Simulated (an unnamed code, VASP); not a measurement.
**Two plane-wave programs on BaTiO3**

INCAR

```
PREC     = Accurate       # precision mode
ENCUT    = 600            # plane-wave cutoff, eV
EDIFF    = 1E-6           # SCF threshold, eV
ISMEAR   = -1             # smearing method
SIGMA    = 0.1            # smearing width, eV
LREAL    = False          # projectors in reciprocal space
LASPH    = True           # aspherical terms in the spheres
NELM     = 200            # most SCF steps
ALGO     = Normal         # electronic algorithm
ISIF     = 2              # what is computed and relaxed
LWAVE    = False          # write WAVECAR
LCHARG   = False          # write CHGCAR
LMAXMIX  = 4              # l up to which the mixer works
LDAU     = True           # DFT+U
LDAUTYPE = 1            
LDAUL    = -1 2 -1        # shell
LDAUU    = 0 5.3 0        # U, eV
LDAUJ    = 0 0.55 0     
LDAUPRINT= 1            
GGA      = PE             # functional
NBANDS   = 51             # bands
GGA_COMPAT= False
```

File KPOINTS:

```
regular mesh
0
Gamma
  3 6 6
```

POSCAR

```
BaTiO3
1.0
    8.1819239500      0.0000000000      0.0000000000
    0.0000000000      4.0909619700      0.0000000000
    0.0000000000      0.0000000000      4.0909619700
Ba Ti O
2 2 6
Direct
    0.0000000000      0.0000000000      0.0000000000
    0.5000000000      0.0000000000      0.0000000000
    0.2500000000      0.5000000000      0.5000000000
    0.7500000000      0.5000000000      0.5000000000
    0.2500000000      0.5000000000      0.0000000000
    0.7500000000      0.5000000000      0.0000000000
    0.0000000000      0.5000000000      0.5000000000
    0.5000000000      0.5000000000      0.5000000000
    0.2500000000      0.0000000000      0.5000000000
    0.7500000000      0.0000000000      0.5000000000
```

Input for the unnamed code:

```yaml
crystal:
  lattice:
    - [8.18192395, 0.0, 0.0]
    - [0.0, 4.09096197, 0.0]
    - [0.0, 0.0, 4.09096197]
  atoms:
    - { symbol: Ba, position: [0.0, 0.0, 0.0] }
    - { symbol: Ba, position: [0.5, 0.0, 0.0] }
    - { symbol: Ti, position: [0.25, 0.5, 0.5] }
    - { symbol: Ti, position: [0.75, 0.5, 0.5] }
    - { symbol: O, position: [0.25, 0.5, 0.0] }
    - { symbol: O, position: [0.75, 0.5, 0.0] }
    - { symbol: O, position: [0.0, 0.5, 0.5] }
    - { symbol: O, position: [0.5, 0.5, 0.5] }
    - { symbol: O, position: [0.25, 0.0, 0.5] }
    - { symbol: O, position: [0.75, 0.0, 0.5] }
  symmetry: { tolerance: 0.0003 }
kpoints:
  mp_grid: { grid: [3, 6, 6], shift: [0, 0, 0] }
  band_path:
    path:
      - [0.0, 0.0, 0.0]
      - [0.0, 0.5, 0.0]
      - [1.0, 0.5, 0.0]
      - [0.0, 0.0, 0.0]
      - [1.0, 0.5, 0.5]
      - [0.0, 0.5, 0.0]
      - [1.0, 0.5, 0.5]
      - [1.0, 0.5, 0.0]
    npoints: 8
magnetization:
  spin_polarized: false
scf:
  occupations: { method: fermi_dirac }
  lower_state_search: "off"
  max_iter: 200
hamiltonian:
  pseudopotentials: { kind: paw }
  xc: pbe
  hubbard:
    projectors: all-electron-ortho-atomic
    sites: [{ species: Ti, l: d, u: 5.3, j: 0.55 }]
basis:
  ecutwfc: 420
  fft_grid_basis: typed
output:
  forces: true
  stress: true
  eigenvalues: true
  bader: true
  populations: true
  elf: true
  write_potential: true
  volumetric_format: npy
  dos:
    e_range: [-12, 8]
    de: 0.05
    projected: { site_lists: { Ba: [Ba], O: [O], Ti: [Ti] } }
checkpoint:
  read: saved_state
```

Alike in both runs: task single point; functional PBE; k mesh 3 × 6 × 6; no spin polarisation; Hubbard terms Ti d U = 5.3 eV, J = 0.55 eV.

```csv
,VASP,unnamed code
version,VASP 6.6.1,unnamed code
potentials or method,"VASP PAW PBE potentials, release 64 (Ba_sv, Ti_sv, O)",PAW plane waves
plane-wave cutoff (eV),600,420
occupations,"fermi-dirac, width 0.1 eV",fermi-dirac
valence electrons in the cell,80,80
```

```csv
,VASP,unnamed code,unnamed code less VASP
pressure (GPa),-3.4,-6.5,-3.03
```

The programs project onto different local orbitals, so the same U acts differently, and such runs can settle in different states.

Neither program's run includes spin-orbit coupling.
